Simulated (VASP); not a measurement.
# Al (Fm-3m) in VASP: single point with PBE

Aim: the single point of Al with PBE.

All numbers are computed with VASP 6.6.1; they aren't measurements. Logs are shortened: lines on timing, memory, paths and dates and some standing lists are left out, and cuts for length are marked.

## (1) The cell of the first run

The structure is cubic, space group Fm-3m (No. 225). The conventional cell has a = 4.041 Å, b = 4.041 Å, c = 4.041 Å, α = 90.00°, β = 90.00°, γ = 90.00°. Within 3.8 Å of Al (site symmetry m-3m) lie 12 Al at 2.86 Å.

## (2) Single point, PBE

File INCAR:

```
SYSTEM = Al
ALGO     = Normal         ! electronic algorithm
EDIFF    = 1E-6           ! SCF threshold, eV
ENCUT    = 500            ! plane-wave cutoff, eV
GGA      = PE             ! functional
GGA_COMPAT= .False.      
ISIF     = 2              ! what is computed and relaxed
ISMEAR   = 0              ! smearing method
LASPH    = .True.         ! aspherical terms in the spheres
LCHARG   = .False.        ! write CHGCAR
LREAL    = .False.        ! projectors in reciprocal space
LWAVE    = .False.        ! write WAVECAR
NBANDS   = 8              ! bands
NELM     = 120            ! most SCF steps
PREC     = Accurate       ! precision mode
SIGMA    = 0.1            ! smearing width, eV
```

File KPOINTS:

```
k-points
0
Gamma
  18 18 18
  0 0 0
```

File POSCAR:

```
Al
1.0
    0.0000000000      2.0204029283      2.0204029283
    2.0204029283      0.0000000000      2.0204029283
    2.0204029283      2.0204029283      0.0000000000
Al
1
Direct
    0.0000000000      0.0000000000      0.0000000000
```

Potentials or basis: VASP PAW PBE potentials, release 64 (Al).

Command:

```sh
$ cat potpaw_PBE.64/Al/POTCAR > POTCAR
$ mpirun -np 1 vasp_std > vasp.out
```

OUTCAR:

```text
SYSTEM = Al
   EDIFF = 1E-6
   ENCUT = 500
   GGA = PE
   ISIF = 2
   ISMEAR = 0
   LASPH = .True.
   LREAL = .False.
   NELM = 120
   PREC = Accurate

 ion  position               nearest neighbor table
   1  0.000  0.000  0.000-

  LATTYP: Found a face centered cubic cell.
 ALAT       =     4.0408058566

  Lattice vectors:

 A1 = (   0.0000000000,   2.0204029283,   2.0204029283)
 A2 = (   2.0204029283,   0.0000000000,   2.0204029283)
 A3 = (   2.0204029283,   2.0204029283,   0.0000000000)

Analysis of symmetry for initial positions (statically):
=====================================================================
 Subroutine PRICEL returns:
 Original cell was already a primitive cell.

 Routine SETGRP: Setting up the symmetry group for a
 face centered cubic supercell.

 Subroutine GETGRP returns: Found 48 space group operations
 (whereof 48 operations were pure point group operations)
 out of a pool of 48 trial point group operations.

The static configuration has the point symmetry O_h .

Analysis of symmetry for dynamics (positions and initial velocities):
=====================================================================
 Subroutine PRICEL returns:
 Original cell was already a primitive cell.

 Routine SETGRP: Setting up the symmetry group for a
 face centered cubic supercell.

 Subroutine GETGRP returns: Found 48 space group operations
 (whereof 48 operations were pure point group operations)
 out of a pool of 48 trial point group operations.

The dynamic configuration has the point symmetry O_h .

 Subroutine INISYM returns: Found 48 space group operations
 (whereof 48 operations are pure point group operations),
 and found     1 'primitive' translations

----------------------------------------------------------------------------------------

                                     Primitive cell

  volume of cell :      16.4947

  direct lattice vectors                    reciprocal lattice vectors
     0.000000000  2.020402928  2.020402928    -0.247475389  0.247475389  0.247475389
     2.020402928  0.000000000  2.020402928     0.247475389 -0.247475389  0.247475389
     2.020402928  2.020402928  0.000000000     0.247475389  0.247475389 -0.247475389

  length of vectors
     2.857281223  2.857281223  2.857281223     0.428639947  0.428639947  0.428639947

  position of ions in fractional coordinates (direct lattice)
     0.000000000  0.000000000  0.000000000

  ion indices of the primitive-cell ions
   primitive index   ion index
                 1           1

----------------------------------------------------------------------------------------

 KPOINTS: k-points

Automatic generation of k-mesh.
 Grid dimensions read from file:
 generate k-points for:   18   18   18

 Generating k-lattice:

  Cartesian coordinates                     Fractional coordinates (reciprocal lattice)
    -0.013748633  0.013748633  0.013748633     0.055555556  0.000000000  0.000000000
     0.013748633 -0.013748633  0.013748633     0.000000000  0.055555556  0.000000000
     0.013748633  0.013748633 -0.013748633     0.000000000  0.000000000  0.055555556

  Length of vectors
     0.023813330  0.023813330  0.023813330

  Shift w.r.t. Gamma in fractional coordinates (k-lattice)
     0.000000000  0.000000000  0.000000000

 Subroutine IBZKPT returns following result:
 ===========================================

 Found    195 irreducible k-points:

 Following reciprocal coordinates:
            Coordinates               Weight
  0.000000  0.000000  0.000000      1.000000
  0.055556  0.000000  0.000000      8.000000
  0.111111  0.000000  0.000000      8.000000
  0.166667  0.000000  0.000000      8.000000
  0.222222  0.000000  0.000000      8.000000
  0.277778  0.000000  0.000000      8.000000
[... 16 lines left out ...]
 -0.277778  0.055556  0.000000     24.000000
 -0.222222  0.055556  0.000000     24.000000
 [... further k-points ...]
   k-points           NKPTS =    195   k-points in BZ     NKDIM =    195   number of bands    NBANDS=      8
   number of dos      NEDOS =    301   number of ions     NIONS =      1
   total plane-waves  NPLWV =  13824
   dimension x,y,z NGX =    24 NGY =   24 NGZ =   24
   dimension x,y,z NGXF=    48 NGYF=   48 NGZF=   48
   ions per type =               1
   NGX,Y,Z   is equivalent  to a cutoff of  13.96, 13.96, 13.96 a.u.
   NGXF,Y,Z  is equivalent  to a cutoff of  27.93, 27.93, 27.93 a.u.
 SYSTEM =  Al
   PREC   = accura    normal or accurate (medium, high low for compatibility)
   ISTART =      0    job   : 0-new  1-cont  2-samecut
   ICHARG =      2    charge: 1-file 2-atom 10-const
   ISPIN  =      1    spin polarized calculation?
   LNONCOLLINEAR =      F non collinear calculations
   LSORBIT =      F    spin-orbit coupling
   LASPH  =      T    aspherical Exc in radial PAW
   ENCUT  =  500.0 eV  36.75 Ry    6.06 a.u.   5.21  5.21  5.21*2*pi/ulx,y,z
   NELM   =    120;   NELMIN=  2; NELMDL= -5     # of ELM steps
   EDIFF  = 0.1E-05   stopping-criterion for ELM
   LREAL  =      F    real-space projection
   EDIFFG = 0.1E-04   stopping-criterion for IOM
   NSW    =      0    number of steps for IOM
   IBRION =     -1    ionic relax: 0-MD 1-quasi-New 2-CG
   NFREE  =      0    steps in history (QN), initial steepest desc. (CG)
   ISIF   =      2    stress and relaxation
   ISYM   =      2    0-nonsym 1-usesym 2-fastsym
   POTIM  = 0.5000    time-step for ionic-motion
   TEBEG  =    0.0;   TEEND  =   0.0 temperature during run
   PSTRESS=    0.0 pullay stress
   NELECT =       3.0000    total number of electrons
   NUPDOWN=      -1.0000    fix difference up-down
   EMIN   =  10.00;   EMAX   =-10.00  energy-range for DOS
   EFERMI =   0.00;   METHOD = LEGACY
   ISMEAR =     0;   SIGMA  =   0.10  broadening in eV -4-tet -1-fermi 0-gaus
   EFERMI_NEDOS =   21; number of points for ismear=-14 and -15
   IALGO  =     38    algorithm
   IMIX   =      4    mixing-type and parameters
     AMIX     =   0.40;   BMIX     =  1.00
     AMIX_MAG =   1.60;   BMIX_MAG =  1.00
  volume/ion in A,a.u.               =      16.49       111.31
  Fermi-wavevector in a.u.,A,eV,Ry     =   0.927543  1.752802 11.705575  0.860336
  Thomas-Fermi vector in A             =   2.053624
   LORBIT       =      0    0 simple, 1 ext, 2 COOP (PROOUT), +10 PAW based schemes
   GGA     = PE    functional components
   LHFCALC =     F    Hartree Fock is set to
   AEXX    =    0.0000 exact exchange contribution
   IVDW    =     0    specifies the selected vdW correction
   LEPSILON=     F    determine dielectric tensor
   LRPA    =     F    only Hartree local field effects (RPA)
 non-spin polarized calculation
 Gauss-broadening in eV      SIGMA  =   0.10
  energy-cutoff  :      500.00
  volume of cell :       16.49
 maximum number of plane-waves:       444
 NGX is ok and might be reduce to    24

 number of electron       3.0000000 magnetization

 Free energy of the ion-electron system (eV)
  ---------------------------------------------------
  ext. energy  EPLUGINS =         0.00000000
  ---------------------------------------------------
  free energy    TOTEN  =        -3.74452416 eV

  energy without entropy =       -3.74159757  energy(sigma->0) =       -3.74306086

 E-fermi :   7.9948     XC(G=0): -10.1977

 val. band max:        7.9882799471   @ k =  -0.2778   0.2778   0.0556
 cond. band min:       7.9954105736   @ k =  -0.2778   0.5000   0.2222
 fundamental gap:      0.0071306265
 Fermi energy:         7.9948145885

 k-point     1 :       0.0000    0.0000    0.0000
  band No.  band energies     occupation
      1      -3.1330      2.00000
      2      20.6247      0.00000
      3      20.6247      0.00000
      4      20.6247      0.00000
      5      22.1190      0.00000
      6      22.1190      0.00000
      7      22.1190      0.00000
      8      24.4718      0.00000

 k-point     2 :       0.0556    0.0000    0.0000
  band No.  band energies     occupation
      1      -3.0491      2.00000
      2      19.1071      0.00000
      3      20.3129      0.00000
      4      20.3129      0.00000
      5      22.5616      0.00000
      6      22.5616      0.00000
      7      22.6936      0.00000
      8      25.3552      0.00000

 k-point     3 :       0.1111    0.0000    0.0000
  band No.  band energies     occupation
      1      -2.7976      2.00000
      2      16.8841      0.00000
      3      19.8014      0.00000
      4      19.8014      0.00000
      5      22.7565      0.00000
      6      23.4349      0.00000
      7      23.4349      0.00000
      8      25.9242      0.00000

 k-point     4 :       0.1667    0.0000    0.0000
  band No.  band energies     occupation
      1      -2.3795      2.00000
      2      14.6467      0.00000
      3      19.3558      0.00000
      4      19.3558      0.00000
      5      22.5941      0.00000
      6      24.0387      0.00000
      7      24.0387      0.00000
      8      25.2795      0.00000

 k-point     5 :       0.2222    0.0000    0.0000
  band No.  band energies     occupation
      1      -1.7961      2.00000
      2      12.4853      0.00000
      3      19.0285      0.00000
      4      19.0285      0.00000
      5      22.4235      0.00000
      6      23.2663      0.00000
      7      23.2663      0.00000
      8      26.2176      0.00000
[... 177 lines left out ...]
 k-point    22 :      -0.3333    0.0556    0.0000
  band No.  band energies     occupation
      1       0.2681      2.00000
      2       7.9512      1.46237
      3      17.1109      0.00000
      4      19.9209      0.00000
      5      20.0970      0.00000
      6      21.4705      0.00000
      7      23.0015      0.00000
      8      25.8848      0.00000

 k-point    23 :      -0.2778    0.0556    0.0000
  band No.  band energies     occupation
      1      -0.6915      2.00000
      2       9.8365      0.00000
      3      17.1284      0.00000
      4      20.0000      0.00000
      5      20.8998      0.00000
      6      22.3350      0.00000
      7      22.9539      0.00000
      8      26.6755      0.00000

 k-point    24 :      -0.2222    0.0556    0.0000
  band No.  band energies     occupation
      1      -1.4915      2.00000
      2      11.8452      0.00000
      3      17.2904      0.00000
      4      20.1425      0.00000
      5      21.8884      0.00000
      6      22.9393      0.00000
      7      23.3867      0.00000
      8      25.5893      0.00000

 [... further k-points ...]

------------------------ aborting loop because EDIFF is reached ----------------------------------------

  FORCE on cell =-STRESS in cart. coord.  units (eV):
  Direction    XX          YY          ZZ          XY          YZ          ZX
  --------------------------------------------------------------------------------------
  -------------------------------------------------------------------------------------
  Total       -0.0008624     -0.0008624     -0.0008624      0.0000000      0.0000000     -0.0000000
  in kB       -0.0837632     -0.0837632     -0.0837632      0.0000000      0.0000000     -0.0000000
  external PRESSURE =      -0.0837632 kB  Pullay stress =       0.0000000 kB

 VOLUME and BASIS-vectors are now :
 -----------------------------------------------------------------------------
  energy-cutoff  :      500.00
  volume of cell :       16.49
      direct lattice vectors                 reciprocal lattice vectors
     0.000000000  2.020402928  2.020402928    -0.247475389  0.247475389  0.247475389
     2.020402928  0.000000000  2.020402928     0.247475389 -0.247475389  0.247475389
     2.020402928  2.020402928  0.000000000     0.247475389  0.247475389 -0.247475389

 POSITION                                       TOTAL-FORCE (eV/Angst)
 -----------------------------------------------------------------------------------
      0.00000      0.00000      0.00000         0.000000      0.000000      0.000000
 -----------------------------------------------------------------------------------
    total drift:                                0.000000     -0.000000     -0.000000

  FREE ENERGIE OF THE ION-ELECTRON SYSTEM (eV)
  ---------------------------------------------------
  free  energy   TOTEN  =        -3.7445241641 eV

  energy  without entropy=       -3.7415975653  energy(sigma->0) =       -3.74306086
```

It took 11 s on 1 thread of Intel Xeon 8481C, shared host; peak memory 0.15 GiB.

What came out:

| Property | Result |
| --- | --- |
| Free energy | -3.7445 eV |
| Pressure | 0.0 GPa |
| Band gap on the k mesh | zero (an odd number of electrons rules out a gap without spin polarisation) |

Levels at points of the mesh, in eV from the Fermi level:
```csv
k point,band 1,band 2,band 3,band 4
"(0.00, 0.00, 0.00)",-11.13,12.63,12.63,12.63
"(0.50, 0.00, 0.00)",-4.59,-4.37,11.42,11.42
"(0.50, 0.50, 0.00)",-2.92,-1.59,5.27,5.60
```
